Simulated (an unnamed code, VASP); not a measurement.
**Two plane-wave programs on WC**

```
CELL_PARAMETERS angstrom
2.91284 0.00000 0.00000
-1.45642 2.52259 0.00000
0.00000 0.00000 2.83618
ATOMIC_POSITIONS crystal
W 0.00000 0.00000 0.00000
C 0.66667 0.33333 0.50000
```

Alike in both runs: task single point; functional r2SCAN; k mesh 13 × 13 × 12; occupations fermi-dirac, width 0.1 eV; no spin polarisation.

```csv
,VASP,unnamed code
version,VASP 6.6.1,unnamed code
potentials or method,"VASP PAW PBE potentials, release 64 (W_sv, C_h)",PAW plane waves
plane-wave cutoff (eV),1430,500
valence electrons in the cell,18,18
```

The unnamed code gave:

```
pressure (GPa)                                                : 0.0
traceless stress, the component that is largest in VASP (GPa) : -0.09
```

Task: What did VASP give for the same quantities?

Result: Pressure (GPa): 1.7; traceless stress, the component that is largest in VASP (GPa): 0.07.

VASP's potentials were made for PBE, not for r2SCAN. The functional is the same, so the differences come from potentials, cutoffs and numerics.

Neither program's run includes spin-orbit coupling.

Run times:

|  | VASP | unnamed code |
| --- | --- | --- |
| wall time | not given | 17 s |
| run on | 1 core | 2 threads |
| processor | AMD EPYC 9R14 (Zen 4) | Arm Neoverse V1 |
| launch command | `mpirun -np 1 vasp_std > vasp.out` | `dft run input.yaml --threads 2 --pin off --max-ram 5632MiB --backend cpu --events-out ev --progress --plain --runs-dir out` |

Each run was timed once on a shared host, so it is rough. A run may also have computed things that aren't shown. The unnamed code was a development build. These times show the scale of the cost.
